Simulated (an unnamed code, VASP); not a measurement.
## One calculation of MgSe, two programs

```
Mg Se
1.0
     3.97300    0.00000    0.00000
    -1.98650    3.44072    0.00000
     0.00000    0.00000   28.00000
Mg Se
1 1
Direct
  0.33333 0.66667 0.50766
  0.66667 0.33333 0.49234
```

Alike in both runs: task single point; functional PBE; dispersion D3(BJ); k mesh 6 × 6 × 1; occupations gaussian, width 0.02 eV; no spin polarisation.

|  | VASP | unnamed code |
| --- | --- | --- |
| version | VASP 6.6.1 | unnamed code |
| potentials or method | VASP PAW PBE potentials, release 64 (Mg, Se) | scalar-relativistic, plane waves, PAW |
| plane-wave cutoff (eV) | 520 | 420 |
| valence electrons in the cell | 8 | 26 |

|  | VASP | unnamed code | unnamed code less VASP |
| --- | --- | --- | --- |
| gap on the k mesh at the Fermi level (eV) | 3.27 | 3.28 | +0.003 |
| least direct gap on the mesh (eV) | 3.31 | 3.32 | +0.005 |
| rms of the force components (eV/Å) | 0.173 | 0.172 | -0.0010 |

Atom by atom the forces differ by 0.001 eV/Å (rms over components). VASP's potentials hold 8 valence electrons a cell and the unnamed code's 26, so a difference there can come from the potentials and not from the codes.

Time and hardware:

- unnamed code: 5.1 s of wall time on 1 thread of an Arm Neoverse V1, started by `dft run input.yaml --threads 1 --pin off --max-ram 3072MiB --backend cpu --events-out ev --progress --plain --runs-dir out`.

Each run was timed once on a host shared with other jobs, which can slow it. A run may also have computed things that aren't shown. The unnamed code was a development build.
